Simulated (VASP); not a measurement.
La3Zr: single point with PBE

Crystal: La3Zr.

```xyz
4
Lattice="5.0727 0.0000 0.0000 0.0000 5.0727 0.0000 0.0000 0.0000 5.0727" Properties=species:S:1:pos:R:3 pbc="T T T"
La    0.0000    2.5363    2.5363
La    2.5363    0.0000    2.5363
La    2.5363    2.5363    0.0000
Zr    0.0000    0.0000    0.0000
```

```yaml
Program: VASP 6.6.1
Task: single point
Functional: PBE
Potentials_or_basis: VASP PAW PBE potentials, release 64 (La, Zr_sv)
Cutoff: 500 eV
k_mesh: 3 × 3 × 3
Occupations: fermi-dirac, width 0.3 eV
Spin: no spin polarisation
Dipole_correction: no
Further_INCAR_settings: ALGO = Normal; EDIFF = 1e-06; NBANDS = 30
```

```yaml
Pressure: 0.7 GPa
Band_gap_on_the_k_mesh: zero (an odd number of electrons rules out a gap without spin polarisation)
```

Levels at points of the mesh, in eV from the Fermi level:
```csv
k point,band 19,band 20,band 21,band 22,band 23,band 24,band 25,band 26,band 27,band 28
"(0.00, 0.00, 0.00)",-1.99,-1.99,-1.54,-1.54,-1.54,1.35,1.35,1.35,1.79,2.03
```

It took 68 s on 1 thread of Intel Xeon 8481C, on a shared host, peak memory 0.24 GiB.

Caveat: the k points lie up to 0.41 Å⁻¹ apart, too coarse for converged energies and pressures of a metal; so wide a smearing shifts energies and pressures; spin-orbit coupling is left out, which moves the levels of the heavy elements.
